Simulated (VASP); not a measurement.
# HF: single point with PBE+D3(BJ)

HF:

```
F H
1.0
     6.47922    0.00000    0.00000
     0.00000    6.47922    0.00000
     0.00000    0.00000    6.47922
F H
8 8
Direct
  0.02068 0.97815 0.35429
  0.85317 0.06277 0.02287
  0.92683 0.35004 0.78008
  0.98762 0.49307 0.35004
  0.37432 0.05106 0.60354
  0.53301 0.55624 0.93223
  0.19245 0.62629 0.04832
  0.56383 0.58927 0.45064
  0.94275 0.03605 0.25289
  0.87592 0.15067 0.91662
  0.94661 0.36444 0.63182
  0.07110 0.60961 0.32313
  0.27068 0.06911 0.49247
  0.51711 0.57488 0.78517
  0.34143 0.62716 0.01912
  0.69903 0.58669 0.39417
```

```
Program             : VASP 6.6.1
Task                : single point
Functional          : PBE
Dispersion          : D3(BJ)
Potentials or basis : VASP PAW PBE potentials, release 64 (F, H)
Cutoff              : 520 eV
k mesh              : 1 × 1 × 1
Occupations         : fermi-dirac, width 0.05 eV
Spin                : no spin polarisation
```

```yaml
Pressure: 0.0 GPa
Largest_force: 3.283 eV/Å
Dispersion_energy_per_atom: -0.018 eV
```

Forces on the atoms (eV/Å):
```
F    1.697 -1.142  2.568
F   -0.830 -2.152  2.323
F    0.147  0.229 -1.461
F   -0.734 -0.336  0.791
F   -1.356  0.353 -1.488
F    0.459  0.122 -1.147
F    0.292  0.460  0.229
F    0.136  0.015  0.178
H   -1.327  1.079 -2.404
H    0.606  2.112 -2.246
H   -0.064 -0.060  1.075
H    0.373  0.195 -0.609
H    1.220 -0.445  1.408
H    0.303 -0.135  0.585
H   -0.911 -0.220  0.168
H   -0.011 -0.074  0.029
```

Stress tensor (GPa, compression positive):
```
-0.08 -0.08 -0.40
-0.08  0.63 -1.17
-0.40 -1.17 -0.49
```

Levels at points of the mesh, in eV from the Fermi level:
```tsv
k point	band 28	band 29	band 30	band 31	band 32	band 33	band 34	band 35	band 36	band 37
(0.00, 0.00, 0.00)	-2.18	-1.48	-1.47	-1.41	-1.24	4.98	7.75	8.24	8.62	8.91
```

Run time: 30 s on 1 thread of Intel Xeon 8481C (shared host), peak memory 0.3 GiB.

Caveat: the k points lie up to 0.97 Å⁻¹ apart, too coarse for converged energies, forces and pressures.
